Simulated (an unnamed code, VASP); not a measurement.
**One calculation of Lu3BeH3, two programs**

The input INCAR:

```
SYSTEM = Lu3BeH3
PREC = Accurate
ENCUT = 600
EDIFF = 1E-6
ISMEAR = 0
SIGMA = 0.1
LREAL = .False.
LASPH = .True.
NELM = 60
ALGO = Normal
ISIF = 3
LWAVE = .False.
LCHARG = .False.
GGA = PE
IBRION = 2
NSW = 90
EDIFFG = -0.04
```

The input KPOINTS:

```
Automatic mesh
0
Gamma
  4 4 4
  0 0 0
```

POSCAR

```
Lu3BeH3
1.0
    6.0941309500      0.0000000000      0.0000000000
    0.0000000000      6.0941309500      0.0000000000
    0.0000000000      0.0000000000      6.0941309500
Lu Be H
3 1 3
Direct
    0.5000000000      0.0000000000      0.0000000000
    0.0000000000      0.5000000000      0.0000000000
    0.0000000000      0.0000000000      0.5000000000
    0.0000000000      0.0000000000      0.0000000000
    0.0000000000      0.5000000000      0.5000000000
    0.5000000000      0.0000000000      0.5000000000
    0.5000000000      0.5000000000      0.0000000000
```

Input for the unnamed code:

```yaml
crystal:
  lattice:
    - [6.09413095, 0.0, 0.0]
    - [0.0, 6.09413095, 0.0]
    - [0.0, 0.0, 6.09413095]
  atoms:
    - { symbol: Lu, position: [0.5, 0.0, 0.0] }
    - { symbol: Lu, position: [0.0, 0.5, 0.0] }
    - { symbol: Lu, position: [0.0, 0.0, 0.5] }
    - { symbol: Be, position: [0.0, 0.0, 0.0] }
    - { symbol: H, position: [0.0, 0.5, 0.5] }
    - { symbol: H, position: [0.5, 0.0, 0.5] }
    - { symbol: H, position: [0.5, 0.5, 0.0] }
basis:
  ecutwfc: 420
kpoints:
  mp_grid: { grid: [4, 4, 4] }
hamiltonian:
  xc: pbe
scf:
  occupations: { method: gaussian, width: 0.1 }
  lower_state_search: "off"
output:
  forces: true
  stress: true
  eigenvalues: true
relax:
  adjacent_minimum: "off"
  f_tol: 0.04
  max_steps: 70
  cell: { stress_tol: 0.4 }
```

Alike in both runs: task relaxation of cell and atoms; functional PBE; k mesh 4 × 4 × 4; occupations gaussian, width 0.1 eV; no spin polarisation.

```csv
,VASP,unnamed code
version,VASP 6.6.1,unnamed code
potentials or method,"VASP PAW PBE potentials, release 64 (Lu, Be, H), cutoff 600 eV","scalar-relativistic, plane waves, PAW"
valence electrons in the cell,80,80
```

|  | VASP | unnamed code | unnamed code less VASP |
| --- | --- | --- | --- |
| gap on the k mesh at the Fermi level, each at its own relaxed structure (eV) | none | none | - |
| relaxed volume (Å³/atom) | 18.28 | 18.17 | -0.102 |
| relaxed cell length with the largest relative difference (Å) | 5.039 | 5.029 | -0.0094 |

A gap of «none» marks a metal or a gap that the smearing closes.

Spin-orbit coupling is off throughout. Noted on VASP's run: the volume moved by over 15 %.

Time and hardware:

- unnamed code: 46 s of wall time on 1 thread of an Arm Neoverse V2, started by `dft run input.yaml --threads 1 --pin off --max-ram 2048MiB --backend cpu --events-out ev --progress --plain --runs-dir out`.

Each run was timed once on a host shared with other jobs, which can slow it. The unnamed code's time covers its whole relaxation, of 7 steps. The unnamed code was a development build.
